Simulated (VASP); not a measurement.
Set up this calculation in VASP 6.6.1, as the native input.

| Item | Value |
| --- | --- |
| Task | single point |
| Functional | PBEsol |
| Potentials or basis | VASP PAW PBE potentials, release 64 (Gd, O) |
| Cutoff | 600 eV |
| k mesh | 6 × 6 × 6 |
| Occupations | gaussian, width 0.05 eV |
| Spin | no spin polarisation |
| Hubbard terms | Gd f U = 1.0 eV |
| Dipole correction | no |
| Further INCAR settings | ALGO = Normal; EDIFF = 1e-06; NBANDS = 32 |

The structure of GdO lies in POSCAR:

```
GdO
1.0
    0.0000000000      2.7000000000      2.7000000000
    2.7000000000      0.0000000000      2.7000000000
    5.4000000000      5.4000000000      0.0000000000
Gd O
2 2
Direct
    0.0000000000      0.0000000000      0.0000000000
    0.0000000000      0.0000000000      0.5000000000
    0.2500000000      0.2500000000      0.1250000000
    0.2500000000      0.2500000000      0.6250000000
```

One way to write it, as run:

INCAR

```
SYSTEM = GdO
  PREC = Accurate
  ENCUT = 600
  EDIFF = 1E-6
  ISMEAR = 0
  SIGMA = 0.05
  LREAL = .False.
  LASPH = .True.
  NELM = 200
  ALGO = Normal
  ISIF = 2
  LWAVE = .False.
  LCHARG = .False.
  LMAXMIX = 6
  LDAU = .True.
  LDAUTYPE = 2
  LDAUL = 3 -1
  LDAUU = 1 0
  LDAUJ = 0 0
  LDAUPRINT = 1
  GGA = PS
  NBANDS = 32
  GGA_COMPAT = .False.
```

KPOINTS

```
Automatic mesh
0
Gamma
  6 6 6
  0 0 0
```

Potentials or basis: VASP PAW PBE potentials, release 64 (Gd, O).

The run is started by

```console
$ cat potpaw_PBE.64/Gd/POTCAR potpaw_PBE.64/O/POTCAR > POTCAR
$ mpirun -np 1 vasp_std > vasp.out
```

Results of the run:

```
Pressure               : -9.4 GPa
Band gap on the k mesh : zero (bands 24 and 25 overlap by 0.02 eV)
```

Caveat: the cell stands under tension; the PAW data sets were made with another functional, which shifts forces and pressure a little; spin-orbit coupling is left out, which moves the levels of the heavy elements; the run has no spin polarisation; U without spin polarisation on a metal has little footing.

Run time: 16 min on 1 thread of Oxide Virtual Turin-like Processor, with other jobs on the host, peak memory 0.28 GiB.
